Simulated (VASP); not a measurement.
# Au (Cmcm) in VASP: single point with r2SCAN

Aim: the single point of Au with r2SCAN.

Program: VASP 6.6.1. These are calculated values, not measurements. Logs are shortened: lines on timing, memory, paths and dates and some standing lists are left out, and cuts for length are marked.

## 1. The cell of the first run

The structure is orthorhombic, space group Cmcm (No. 63). Conventional cell: a = 2.823 Å, b = 5.112 Å, c = 5.285 Å, α = 90.00°, β = 90.00°, γ = 90.00°. Within 3.7 Å of Au (site symmetry m2m) lie 12 Au at 2.82 to 3.14 Å.

## 2. Single point, r2SCAN (strain +0.000 along x and y, +0.080 along z)

POSCAR reads:

```
Au
1.0
    1.4113099650     -2.5559330250      0.0000000000
    1.4113099650      2.5559330250      0.0000000000
    0.0000000000      0.0000000000      5.2846231788
Au
2
Direct
    0.6653279700      0.3346720300      0.2500000000
    0.3346720300      0.6653279700      0.7500000000
```

INCAR.step1 reads:

```
SYSTEM = Au
ALGO = Normal ; EDIFF = 1E-4
ENCUT = 520 ; GGA = PE
ISMEAR = 0 ; LASPH = .TRUE.
LCHARG = .FALSE. ; LREAL = .FALSE.
LWAVE = .TRUE. ; NBANDS = 18
NELM = 80 ; PREC = Accurate
SIGMA = 0.15
```

INCAR.step2 reads:

```
SYSTEM = Au
ALGO = Normal ; EDIFF = 1E-7
ENCUT = 520 ; ISIF = 2
ISMEAR = 0 ; ISTART = 1
LASPH = .TRUE. ; LCHARG = .FALSE.
LMIXTAU = .TRUE. ; LREAL = .FALSE.
LWAVE = .FALSE. ; METAGGA = R2SCAN
NBANDS = 18 ; NELM = 80
PREC = Accurate ; SIGMA = 0.15
```

KPOINTS reads:

```
k-points
0
G
  20 20 10
  0 0 0
```

Potentials or basis: VASP PAW PBE potentials, release 64 (Au).

The run is started by

```sh
cat potpaw_PBE.64/Au/POTCAR > POTCAR
cp INCAR.step1 INCAR
mpirun -np 1 vasp_std > vasp.out
cp INCAR.step2 INCAR
mpirun -np 1 vasp_std > vasp.out
```

OUTCAR:

```text
SYSTEM = Au
   EDIFF = 1E-7
   ENCUT = 520
   ISIF = 2
   ISMEAR = 0
   ISTART = 1
   LASPH = .TRUE.
   LREAL = .FALSE.
   METAGGA = R2SCAN
   NELM = 80
   PREC = Accurate

 ion  position               nearest neighbor table
   1  0.665  0.335  0.250-   2 3.12   2 3.12   2 3.12   2 3.12   2 3.14   2 3.14
   2  0.335  0.665  0.750-   1 3.12   1 3.12   1 3.12   1 3.12   1 3.14   1 3.14

  LATTYP: Found a base centered orthorhombic cell.
 ALAT       =     2.8226199300
 B/A-ratio  =     1.8110359088
 C/A-ratio  =     1.8722404397

  Lattice vectors:

 A1 = (   1.4113099650,  -2.5559330250,   0.0000000000)
 A2 = (   1.4113099650,   2.5559330250,   0.0000000000)
 A3 = (   0.0000000000,   0.0000000000,   5.2846231788)

Analysis of symmetry for initial positions (statically):
=====================================================================
 Subroutine PRICEL returns:
 Original cell was already a primitive cell.

 Routine SETGRP: Setting up the symmetry group for a
 base centered orthorhombic supercell.

 Subroutine GETGRP returns: Found  8 space group operations
 (whereof  4 operations were pure point group operations)
 out of a pool of  8 trial point group operations.

The static configuration has the point symmetry C_2h.
 The point group associated with its full space group is D_2h.

Analysis of symmetry for dynamics (positions and initial velocities):
=====================================================================
 Subroutine PRICEL returns:
 Original cell was already a primitive cell.

 Routine SETGRP: Setting up the symmetry group for a
 base centered orthorhombic supercell.

 Subroutine GETGRP returns: Found  8 space group operations
 (whereof  4 operations were pure point group operations)
 out of a pool of  8 trial point group operations.

The dynamic configuration has the point symmetry C_2h.
 The point group associated with its full space group is D_2h.

 Subroutine INISYM returns: Found  8 space group operations
 (whereof  4 operations are pure point group operations),
 and found     1 'primitive' translations

----------------------------------------------------------------------------------------

                                     Primitive cell

  volume of cell :      38.1255

  direct lattice vectors                    reciprocal lattice vectors
     1.411309965 -2.555933025  0.000000000     0.354280783 -0.195623279  0.000000000
     1.411309965  2.555933025  0.000000000     0.354280783  0.195623279  0.000000000
     0.000000000  0.000000000  5.284623179     0.000000000  0.000000000  0.189228251

  length of vectors
     2.919689957  2.919689957  5.284623179     0.404701545  0.404701545  0.189228251

  position of ions in fractional coordinates (direct lattice)
     0.665327970  0.334672030  0.250000000
     0.334672030  0.665327970  0.750000000

  ion indices of the primitive-cell ions
   primitive index   ion index
                 1           1
                 2           2

----------------------------------------------------------------------------------------

 KPOINTS: k-points

Automatic generation of k-mesh.
 Grid dimensions read from file:
 generate k-points for:   20   20   10

 Generating k-lattice:

  Cartesian coordinates                     Fractional coordinates (reciprocal lattice)
     0.017714039 -0.009781164  0.000000000     0.050000000  0.000000000  0.000000000
     0.017714039  0.009781164  0.000000000     0.000000000  0.050000000  0.000000000
     0.000000000  0.000000000  0.018922825     0.000000000  0.000000000  0.100000000

  Length of vectors
     0.020235077  0.020235077  0.018922825

  Shift w.r.t. Gamma in fractional coordinates (k-lattice)
     0.000000000  0.000000000  0.000000000

 Subroutine IBZKPT returns following result:
 ===========================================

 Found    666 irreducible k-points:

 Following reciprocal coordinates:
            Coordinates               Weight
  0.000000  0.000000  0.000000      1.000000
  0.050000 -0.000000  0.000000      4.000000
  0.100000 -0.000000  0.000000      4.000000
  0.150000  0.000000  0.000000      4.000000
  0.200000 -0.000000  0.000000      4.000000
  0.250000 -0.000000  0.000000      4.000000
[... 16 lines left out ...]
 -0.400000  0.050000  0.000000      4.000000
 -0.350000  0.050000  0.000000      4.000000
 [... further k-points ...]
   k-points           NKPTS =    666   k-points in BZ     NKDIM =    666   number of bands    NBANDS=     18
   number of dos      NEDOS =    301   number of ions     NIONS =      2
   total plane-waves  NPLWV =  23040
   dimension x,y,z NGX =    24 NGY =   24 NGZ =   40
   dimension x,y,z NGXF=    48 NGYF=   48 NGZF=   80
   ions per type =               2
   NGX,Y,Z   is equivalent  to a cutoff of  13.67, 13.67, 12.58 a.u.
   NGXF,Y,Z  is equivalent  to a cutoff of  27.33, 27.33, 25.17 a.u.
 SYSTEM =  Au
   PREC   = accura    normal or accurate (medium, high low for compatibility)
   ISTART =      1    job   : 0-new  1-cont  2-samecut
   ICHARG =      0    charge: 1-file 2-atom 10-const
   ISPIN  =      1    spin polarized calculation?
   LNONCOLLINEAR =      F non collinear calculations
   LSORBIT =      F    spin-orbit coupling
   LASPH  =      T    aspherical Exc in radial PAW
   ENCUT  =  520.0 eV  38.22 Ry    6.18 a.u.   5.43  5.43  9.83*2*pi/ulx,y,z
   NELM   =     80;   NELMIN=  2; NELMDL=  0     # of ELM steps
   EDIFF  = 0.1E-06   stopping-criterion for ELM
   LREAL  =      F    real-space projection
   EDIFFG = 0.1E-05   stopping-criterion for IOM
   NSW    =      0    number of steps for IOM
   IBRION =     -1    ionic relax: 0-MD 1-quasi-New 2-CG
   NFREE  =      0    steps in history (QN), initial steepest desc. (CG)
   ISIF   =      2    stress and relaxation
   ISYM   =      2    0-nonsym 1-usesym 2-fastsym
   POTIM  = 0.5000    time-step for ionic-motion
   TEBEG  =    0.0;   TEEND  =   0.0 temperature during run
   PSTRESS=    0.0 pullay stress
   NELECT =      22.0000    total number of electrons
   NUPDOWN=      -1.0000    fix difference up-down
   EMIN   =  10.00;   EMAX   =-10.00  energy-range for DOS
   EFERMI =   0.00;   METHOD = LEGACY
   ISMEAR =     0;   SIGMA  =   0.15  broadening in eV -4-tet -1-fermi 0-gaus
   EFERMI_NEDOS =   21; number of points for ismear=-14 and -15
   IALGO  =     38    algorithm
   IMIX   =      4    mixing-type and parameters
     AMIX     =   0.40;   BMIX     =  1.00
     AMIX_MAG =   1.60;   BMIX_MAG =  1.00
  volume/ion in A,a.u.               =      19.06       128.64
  Fermi-wavevector in a.u.,A,eV,Ry     =   1.362941  2.575585 25.274298  1.857608
  Thomas-Fermi vector in A             =   2.489387
   LORBIT       =      0    0 simple, 1 ext, 2 COOP (PROOUT), +10 PAW based schemes
   METAGGA = R2SCAN    functional components
   LHFCALC =     F    Hartree Fock is set to
   AEXX    =    0.0000 exact exchange contribution
   IVDW    =     0    specifies the selected vdW correction
   LEPSILON=     F    determine dielectric tensor
   LRPA    =     F    only Hartree local field effects (RPA)
 non-spin polarized calculation
 Gauss-broadening in eV      SIGMA  =   0.15
  energy-cutoff  :      520.00
  volume of cell :       38.13
 maximum number of plane-waves:      1044
 NGX is ok and might be reduce to    24

 number of electron      22.0000002 magnetization

 Free energy of the ion-electron system (eV)
  ---------------------------------------------------
  ext. energy  EPLUGINS =         0.00000000
  ---------------------------------------------------
  free energy    TOTEN  =      -101.06853345 eV

  energy without entropy =     -101.06252797  energy(sigma->0) =     -101.06553071

 E-fermi :   7.5851     XC(G=0): -12.8278

 val. band max:        7.5829603324   @ k =   0.5000   0.3500   0.1000
 cond. band min:       7.5915136624   @ k =   0.5000   0.1500   0.1000
 fundamental gap:      0.0085533300
 Fermi energy:         7.5851462370

 k-point     1 :       0.0000    0.0000    0.0000
  band No.  band energies     occupation
      1      -1.3726      2.00000
      2       0.5347      2.00000
      3       2.6273      2.00000
      4       2.9383      2.00000
      5       3.1427      2.00000
      6       3.5107      2.00000
[... 10 lines left out ...]
     17      26.7036      0.00000
     18      27.6824      0.00000

 k-point     2 :       0.0500   -0.0000    0.0000
  band No.  band energies     occupation
      1      -1.2877      2.00000
      2       0.6112      2.00000
      3       2.6508      2.00000
      4       2.9774      2.00000
      5       3.1741      2.00000
      6       3.4970      2.00000
[... 10 lines left out ...]
     17      26.2578      0.00000
     18      26.9846      0.00000

 k-point     3 :       0.1000   -0.0000    0.0000
  band No.  band energies     occupation
      1      -1.0375      2.00000
      2       0.8308      2.00000
      3       2.7054      2.00000
      4       3.0737      2.00000
      5       3.2312      2.00000
      6       3.4979      2.00000
[... 10 lines left out ...]
     17      25.5653      0.00000
     18      26.3154      0.00000

 k-point     4 :       0.1500    0.0000    0.0000
  band No.  band energies     occupation
      1      -0.6382      2.00000
      2       1.1566      2.00000
      3       2.7385      2.00000
      4       3.1382      2.00000
      5       3.2650      2.00000
      6       3.6324      2.00000
[... 375 lines left out ...]
      4       3.3011      2.00000
      5       3.5340      2.00000
      6       3.5865      2.00000
[... 10 lines left out ...]
     17      19.5940      0.00000
     18      23.1860      0.00000

 k-point    23 :      -0.4000    0.0500    0.0000
  band No.  band energies     occupation
      1       1.2599      2.00000
      2       1.4625      2.00000
      3       2.1059      2.00000
      4       3.2997      2.00000
      5       3.4231      2.00000
      6       3.6469      2.00000
[... 10 lines left out ...]
     17      20.5616      0.00000
     18      23.5290      0.00000

 k-point    24 :      -0.3500    0.0500    0.0000
  band No.  band energies     occupation
      1       1.1057      2.00000
      2       1.5953      2.00000
      3       2.3474      2.00000
      4       3.0553      2.00000
      5       3.4637      2.00000
      6       3.5688      2.00000
[... 10 lines left out ...]
     17      21.6631      0.00000
     18      24.0423      0.00000

 [... further k-points ...]
[... 5 lines left out ...]
  --------------------------------------------------------------------------------------
  -------------------------------------------------------------------------------------
  Total       -1.2093554     -2.1170894     -2.3080204      0.0000000      0.0000000      0.0000000
  in kB      -50.8216335    -88.9680094    -96.9916468      0.0000000      0.0000000      0.0000000
  external PRESSURE =     -78.9270965 kB  Pullay stress =       0.0000000 kB

 VOLUME and BASIS-vectors are now :
 -----------------------------------------------------------------------------
  energy-cutoff  :      520.00
  volume of cell :       38.13
      direct lattice vectors                 reciprocal lattice vectors
     1.411309965 -2.555933025  0.000000000     0.354280783 -0.195623279  0.000000000
     1.411309965  2.555933025  0.000000000     0.354280783  0.195623279  0.000000000
     0.000000000  0.000000000  5.284623179     0.000000000  0.000000000  0.189228251

 POSITION                                       TOTAL-FORCE (eV/Angst)
 -----------------------------------------------------------------------------------
      1.41131     -0.84513      1.32116         0.000000     -0.008219      0.000000
      1.41131      0.84513      3.96347         0.000000      0.008219     -0.000000
 -----------------------------------------------------------------------------------
    total drift:                                0.000000      0.000000     -0.000000

  FREE ENERGIE OF THE ION-ELECTRON SYSTEM (eV)
  ---------------------------------------------------
  free  energy   TOTEN  =      -101.0685334521 eV

  energy  without entropy=     -101.0625279664  energy(sigma->0) =     -101.06553071
```

It took 8.6 min on 1 thread of Intel Xeon 6975P-C (Granite Rapids), shared host; peak memory 0.47 GiB.

What came out:

```
Free energy            : -101.0685 eV
Pressure               : -7.9 GPa
Largest force          : 0.008 eV/Å
Band gap on the k mesh : zero (bands 11 and 12 overlap by 6.62 eV)
```

Forces in eV/Å, atoms in the order of the input:
```
Au   0.000 -0.008  0.000
Au   0.000  0.008  0.000
```

Levels at points of the mesh, in eV from the Fermi level:
```tsv
k point	band 8	band 9	band 10	band 11	band 12	band 13	band 14	band 15
(0.00, 0.00, 0.00)	-3.19	-3.03	-2.35	-2.26	-0.90	1.18	14.49	15.82
(0.50, 0.00, 0.00)	-2.35	-1.73	-1.65	0.80	2.02	5.39	6.71	7.07
(0.50, 0.50, 0.00)	-2.22	-1.82	-1.73	0.50	1.51	4.95	6.14	6.70
(0.00, 0.00, 0.50)	-4.07	-2.70	-2.70	-2.56	-2.56	8.54	8.54	16.12
(0.50, 0.00, 0.50)	-2.50	-1.67	-1.67	1.09	1.09	4.05	4.05	12.29
(0.50, 0.50, 0.50)	-2.50	-1.77	-1.77	0.71	0.71	3.44	3.44	11.82
```

Caveat: the cell differs from its parent crystal (strain +0.000 along x and y, +0.080 along z); the cell stands under tension; the PAW data sets were made with another functional, which shifts forces and pressure a little; spin-orbit coupling is left out, which moves the levels of the heavy elements.
